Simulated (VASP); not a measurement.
# MnS (Fm-3m) in VASP: single point with PBE

Aim: the single point of MnS with PBE.

Program: VASP 6.6.1. These are calculated values, not measurements. Logs are shortened: lines on timing, memory, paths and dates and some standing lists are left out, and cuts for length are marked.

### Step 1. The cell of the first run

Symmetry: Fm-3m, No. 225, cubic system. Conventional cell: a = 5.209 Å, b = 5.209 Å, c = 5.209 Å, α = 90.00°, β = 90.00°, γ = 90.00°. Within 3.4 Å of Mn (site symmetry m-3m) lie 6 S at 2.60 Å. Within 3.4 Å of S (site symmetry m-3m) lie 6 Mn at 2.60 Å.

### Step 2. Single point, PBE, collinear spin, antiferromagnetic start

INCAR reads:

```
PREC = Accurate
ENCUT = 500
EDIFF = 1E-6
ISMEAR = 0
SIGMA = 0.1
LREAL = F
LASPH = T
NELM = 200
ALGO = Normal
ISIF = 2
LWAVE = F
LCHARG = T
ISPIN = 2
MAGMOM = 5 -5 0 0
LORBIT = 11
LMAXMIX = 4
GGA = PE
LELF = T
LVHAR = T
NBANDS = 31
GGA_COMPAT = F
```

KPOINTS reads:

```
Automatic mesh
0
Gamma
  6 6 4
```

POSCAR reads:

```
MnS
1.0
    0.0000000000      2.6045000000     -2.6045000000
    0.0000000000      2.6045000000      2.6045000000
    5.2090000000      0.0000000000      0.0000000000
Mn S
2 2
Direct
    0.0000000000      0.0000000000      0.0000000000
    0.5000000000      0.5000000000      0.5000000000
    0.0000000000      1.0000000000      0.5000000000
    0.5000000000      1.5000000000      1.0000000000
```

Potentials or basis: VASP PAW PBE potentials, release 64 (Mn_pv, S).

The run is started by

```console
$ cat potpaw_PBE.64/Mn_pv/POTCAR potpaw_PBE.64/S/POTCAR > POTCAR
$ mpirun -np 1 vasp_std > vasp.out
```

OUTCAR:

```text
PREC = Accurate
   ENCUT = 500
   EDIFF = 1E-6
   ISMEAR = 0
   LREAL = F
   LASPH = T
   NELM = 200
   ISIF = 2
   ISPIN = 2
   LORBIT = 11
   GGA = PE

 ion  position               nearest neighbor table
   1  0.000  0.000  0.000-   3 2.60   4 2.60   3 2.60   4 2.60   4 2.60   4 2.60
   2  0.500  0.500  0.500-   3 2.60   4 2.60   4 2.60   3 2.60   3 2.60   3 2.60
   3  0.000  0.000  0.500-   1 2.60   2 2.60   1 2.60   2 2.60   2 2.60   2 2.60
   4  0.500  0.500  0.000-   1 2.60   2 2.60   2 2.60   1 2.60   1 2.60   1 2.60

  LATTYP: Found a simple tetragonal cell.
 ALAT       =     3.6833192232
 C/A-ratio  =     1.4142135624

  Lattice vectors:

 A1 = (   0.0000000000,   2.6045000000,  -2.6045000000)
 A2 = (   0.0000000000,   2.6045000000,   2.6045000000)
 A3 = (   5.2090000000,   0.0000000000,   0.0000000000)

Analysis of symmetry for initial positions (statically):
=====================================================================
 Subroutine PRICEL returns following result:

  LATTYP: Found a face centered cubic cell.
 ALAT       =     5.2090000000
[... 12 lines left out ...]
 Subroutine GETGRP returns: Found 16 space group operations
 (whereof 16 operations were pure point group operations)
 out of a pool of 16 trial point group operations.

The static configuration has the point symmetry D_4h.

Analysis of symmetry for dynamics (positions and initial velocities):
=====================================================================
 Subroutine PRICEL returns following result:

  LATTYP: Found a face centered cubic cell.
 ALAT       =     5.2090000000
[... 12 lines left out ...]
 Subroutine GETGRP returns: Found 16 space group operations
 (whereof 16 operations were pure point group operations)
 out of a pool of 16 trial point group operations.

The dynamic configuration has the point symmetry D_4h.

Analysis of structural, dynamic, and magnetic symmetry:
=====================================================================
 Subroutine PRICEL returns following result:

  LATTYP: Found a face centered cubic cell.
 ALAT       =     5.2090000000
[... 12 lines left out ...]
 Subroutine GETGRP returns: Found 16 space group operations
 (whereof 16 operations were pure point group operations)
 out of a pool of 16 trial point group operations.

The overall configuration has the point symmetry D_4h.

 Subroutine INISYM returns: Found 16 space group operations
 (whereof 16 operations are pure point group operations),
 and found     2 'primitive' translations

----------------------------------------------------------------------------------------

                                     Primitive cell

  volume of cell :      35.3348

  direct lattice vectors                    reciprocal lattice vectors
    -2.604500000 -2.604500000  0.000000000    -0.191975427 -0.191975427  0.191975427
    -2.604500000  0.000000000 -2.604500000    -0.191975427  0.191975427 -0.191975427
    -0.000000000 -2.604500000 -2.604500000     0.191975427 -0.191975427 -0.191975427

  length of vectors
     3.683319223  3.683319223  3.683319223     0.332511194  0.332511194  0.332511194

  position of ions in fractional coordinates (direct lattice)
     0.000000000  0.000000000  0.000000000
     0.500000000  0.500000000  0.500000000

  ion indices of the primitive-cell ions
   primitive index   ion index
                 1           1
                 2           3

----------------------------------------------------------------------------------------

 KPOINTS: Automatic mesh

Automatic generation of k-mesh.
 Grid dimensions read from file:
 generate k-points for:    6    6    4

 Generating k-lattice:

  Cartesian coordinates                     Fractional coordinates (reciprocal lattice)
     0.000000000  0.031995905 -0.031995905     0.166666667  0.000000000  0.000000000
     0.000000000  0.031995905  0.031995905     0.000000000  0.166666667  0.000000000
     0.047993857  0.000000000  0.000000000     0.000000000  0.000000000  0.250000000

  Length of vectors
     0.045249042  0.045249042  0.047993857

  Shift w.r.t. Gamma in fractional coordinates (k-lattice)
     0.000000000  0.000000000  0.000000000

 Subroutine IBZKPT returns following result:
 ===========================================

 Found     30 irreducible k-points:

 Following reciprocal coordinates:
            Coordinates               Weight
  0.000000  0.000000  0.000000      1.000000
  0.166667  0.000000  0.000000      4.000000
  0.333333  0.000000  0.000000      4.000000
  0.500000  0.000000  0.000000      2.000000
  0.166667  0.166667  0.000000      4.000000
  0.333333  0.166667  0.000000      8.000000
[... 16 lines left out ...]
  0.333333  0.000000  0.500000      4.000000
  0.500000  0.000000  0.500000      2.000000
 [... further k-points ...]
   k-points           NKPTS =     30   k-points in BZ     NKDIM =     30   number of bands    NBANDS=     31
   number of dos      NEDOS =    301   number of ions     NIONS =      4
   total plane-waves  NPLWV =  31360
   dimension x,y,z NGX =    28 NGY =   28 NGZ =   40
   dimension x,y,z NGXF=    56 NGYF=   56 NGZF=   80
   ions per type =               2   2
   NGX,Y,Z   is equivalent  to a cutoff of  12.64, 12.64, 12.77 a.u.
   NGXF,Y,Z  is equivalent  to a cutoff of  25.28, 25.28, 25.53 a.u.
 SYSTEM =  unknown system
   PREC   = accura    normal or accurate (medium, high low for compatibility)
   ISTART =      0    job   : 0-new  1-cont  2-samecut
   ICHARG =      2    charge: 1-file 2-atom 10-const
   ISPIN  =      2    spin polarized calculation?
   LNONCOLLINEAR =      F non collinear calculations
   LSORBIT =      F    spin-orbit coupling
   LASPH  =      T    aspherical Exc in radial PAW
   ENCUT  =  500.0 eV  36.75 Ry    6.06 a.u.   6.72  6.72  9.50*2*pi/ulx,y,z
   NELM   =    200;   NELMIN=  2; NELMDL= -5     # of ELM steps
   EDIFF  = 0.1E-05   stopping-criterion for ELM
   LREAL  =      F    real-space projection
   EDIFFG = 0.1E-04   stopping-criterion for IOM
   NSW    =      0    number of steps for IOM
   IBRION =     -1    ionic relax: 0-MD 1-quasi-New 2-CG
   NFREE  =      0    steps in history (QN), initial steepest desc. (CG)
   ISIF   =      2    stress and relaxation
   ISYM   =      2    0-nonsym 1-usesym 2-fastsym
   POTIM  = 0.5000    time-step for ionic-motion
   TEBEG  =    0.0;   TEEND  =   0.0 temperature during run
   PSTRESS=    0.0 pullay stress
   NELECT =      38.0000    total number of electrons
   NUPDOWN=      -1.0000    fix difference up-down
   EMIN   =  10.00;   EMAX   =-10.00  energy-range for DOS
   EFERMI =   0.00;   METHOD = LEGACY
   ISMEAR =     0;   SIGMA  =   0.10  broadening in eV -4-tet -1-fermi 0-gaus
   EFERMI_NEDOS =   21; number of points for ismear=-14 and -15
   IALGO  =     38    algorithm
   IMIX   =      4    mixing-type and parameters
     AMIX     =   0.40;   BMIX     =  1.00
     AMIX_MAG =   1.60;   BMIX_MAG =  1.00
  volume/ion in A,a.u.               =      17.67       119.23
  Fermi-wavevector in a.u.,A,eV,Ry     =   1.331246  2.515690 24.112464  1.772216
  Thomas-Fermi vector in A             =   2.460272
   LORBIT       =     11    0 simple, 1 ext, 2 COOP (PROOUT), +10 PAW based schemes
   GGA     = PE    functional components
   LHFCALC =     F    Hartree Fock is set to
   AEXX    =    0.0000 exact exchange contribution
   IVDW    =     0    specifies the selected vdW correction
   LEPSILON=     F    determine dielectric tensor
   LRPA    =     F    only Hartree local field effects (RPA)
 spin polarized calculation
 Gauss-broadening in eV      SIGMA  =   0.10
  energy-cutoff  :      500.00
  volume of cell :       70.67
 maximum number of plane-waves:      1868
 NGX is ok and might be reduce to    28

 number of electron      37.9999961 magnetization      -0.0000000

 number of electron      37.9999961 magnetization       0.0000000

 Free energy of the ion-electron system (eV)
  ---------------------------------------------------
  ext. energy  EPLUGINS =         0.00000000
  ---------------------------------------------------
  free energy    TOTEN  =       -28.20726886 eV

  energy without entropy =      -28.19698582  energy(sigma->0) =      -28.20212734

 E-fermi :   6.8285     XC(G=0): -10.6378

 val. band max:        6.7511641981   @ k =   0.5000   0.0000   0.2500
 cond. band min:       6.8284884011   @ k =   0.1667   0.0000   0.5000
 fundamental gap:      0.0773242030
 Fermi energy:         6.8284647962

 spin component 1

 k-point     1 :       0.0000    0.0000    0.0000
  band No.  band energies     occupation
      1     -44.1347      1.00000
      2     -44.0388      1.00000
      3     -44.0388      1.00000
      4     -39.5861      1.00000
      5     -39.5327      1.00000
      6     -39.5327      1.00000
[... 805 lines left out ...]
     30      12.8602      0.00000
     31      15.1940      0.00000

 [... further k-points ...]

 spin component 2

 k-point     1 :       0.0000    0.0000    0.0000
  band No.  band energies     occupation
      1     -44.1347      1.00000
      2     -44.0388      1.00000
      3     -44.0388      1.00000
      4     -39.5861      1.00000
      5     -39.5327      1.00000
      6     -39.5327      1.00000
[... 805 lines left out ...]
     30      12.8602      0.00000
     31      15.1940      0.00000

 [... further k-points ...]

------------------------ aborting loop because EDIFF is reached ----------------------------------------

  FORCE on cell =-STRESS in cart. coord.  units (eV):
  Direction    XX          YY          ZZ          XY          YZ          ZX
  --------------------------------------------------------------------------------------
  -------------------------------------------------------------------------------------
  Total       -1.5040495     -1.3588115     -1.3588115      0.0000000      0.0000000      0.0000000
  in kB      -34.0988430    -30.8061000    -30.8061000      0.0000000      0.0000000      0.0000000
  external PRESSURE =     -31.9036810 kB  Pullay stress =       0.0000000 kB

 VOLUME and BASIS-vectors are now :
 -----------------------------------------------------------------------------
  energy-cutoff  :      500.00
  volume of cell :       70.67
      direct lattice vectors                 reciprocal lattice vectors
     0.000000000  2.604500000 -2.604500000     0.000000000  0.191975427 -0.191975427
     0.000000000  2.604500000  2.604500000     0.000000000  0.191975427  0.191975427
     5.209000000  0.000000000  0.000000000     0.191975427  0.000000000  0.000000000

 POSITION                                       TOTAL-FORCE (eV/Angst)
 -----------------------------------------------------------------------------------
      0.00000      0.00000      0.00000        -0.000000      0.000000      0.000000
      2.60450      2.60450      0.00000         0.000000     -0.000000     -0.000000
      2.60450      0.00000      0.00000        -0.000000      0.000000      0.000000
      0.00000      2.60450      0.00000        -0.000000      0.000000      0.000000
 -----------------------------------------------------------------------------------
    total drift:                                0.000000      0.000000      0.000000

  FREE ENERGIE OF THE ION-ELECTRON SYSTEM (eV)
  ---------------------------------------------------
  free  energy   TOTEN  =       -28.2072688562 eV

  energy  without entropy=      -28.1969858193  energy(sigma->0) =      -28.20212734

 total charge

# of ion       s       p       d       tot
------------------------------------------
    1        0.215   6.162   4.928  11.304
    2        0.215   6.162   4.928  11.304
    3        1.326   2.404   0.000   3.730
    4        1.326   2.404   0.000   3.730
--------------------------------------------------
tot          3.081  17.132   9.856  30.069

 magnetization (x)

# of ion       s       p       d       tot
------------------------------------------
    1        0.041   0.036   4.161   4.238
    2       -0.041  -0.036  -4.161  -4.238
    3       -0.008  -0.034   0.000  -0.043
    4        0.008   0.034   0.000   0.043
--------------------------------------------------
tot         -0.000   0.000  -0.000  -0.000
```

It took 70 s on 1 thread of Intel Xeon 8481C, shared host; peak memory 0.25 GiB.

Results:

* Free energy: -28.2073 eV
* Pressure: -3.2 GPa
* Band gap on the k mesh: zero (filled and empty bands overlap)
* Net moment: 0.00 μB per cell
* Site moments: Mn +4.24, -4.24; S -0.04, +0.04 μB
* Valence electrons inside the program's atomic spheres: Mn 11.30; S 3.73

Caveat: the cell stands under tension; the antiferromagnetic order is the one typed at the start, and another may lie lower; semilocal functionals often make such compounds metallic where correlation or magnetic order opens a gap, which also shifts bond lengths. With open d or f shells a metallic result of PBE can be an artefact of self-interaction; +U or a hybrid may open a gap.

The gap in the log of VASP goes by the Fermi energy; the results here count the filled bands.